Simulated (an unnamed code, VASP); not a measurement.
# Al3Ni2Pd: VASP beside the unnamed code

```
CELL_PARAMETERS angstrom
-4.18890 -0.00054 -0.00140
-0.00178 -0.00170 -5.14763
-0.00112 -7.23675 -0.00245
ATOMIC_POSITIONS crystal
Al 0.00003 0.81742 0.66657
Al 0.49991 0.81695 0.16658
Al 0.50010 0.18308 0.83345
Al 0.99990 0.18255 0.33345
Al 0.00008 0.50000 0.99995
Al 0.49994 0.50000 0.50002
Ni 0.00006 0.33386 0.66671
Ni 0.50000 0.33332 0.16696
Ni 0.50025 0.66685 0.83308
Ni 0.99975 0.66596 0.33320
Pd 0.00002 0.00001 0.00002
Pd 0.49998 0.00000 0.50001
```

Change from the starting cell: cell x2, atoms moved at random (sigma 0.15 Å) and cell strained at random (1.5 %), then relaxed without symmetry.

Alike in both runs: functional PBE; k mesh 6 × 4 × 4; occupations gaussian, width 0.2 eV; no spin polarisation.

The unnamed code relaxed the structure, and its values are those at the end. VASP's run is a single point on that final structure, the one shown.

|  | VASP | unnamed code |
| --- | --- | --- |
| version | VASP 6.6.1 | unnamed code |
| potentials or method | VASP PAW PBE potentials, release 64 (Al, Ni, Pd), cutoff 520 eV | scalar-relativistic, plane waves, PAW |
| valence electrons in the cell | 78 | 126 |

```tsv
	VASP	unnamed code	unnamed code less VASP
gap on the k mesh at the Fermi level (eV)	none	none	-
pressure (GPa)	-0.1	-0.1	+0.02
rms of the force components (eV/Å)	0.004	0.003	-0.0009
```

A gap of «none» marks a metal or a gap that the smearing closes. VASP's potentials hold 78 valence electrons a cell and the unnamed code's 126, so a difference there can come from the potentials and not from the codes.

Time and hardware:

- unnamed code: 126 s of wall time on 4 threads of an Arm Neoverse V1, started by `dft run input.yaml --threads 4 --pin off --max-ram 8192MiB --backend cpu --events-out ev --progress --plain --runs-dir out`.

Each run was timed once on a host shared with other jobs, which can slow it. The unnamed code's time covers its whole relaxation, of 5 steps. The unnamed code was a development build.
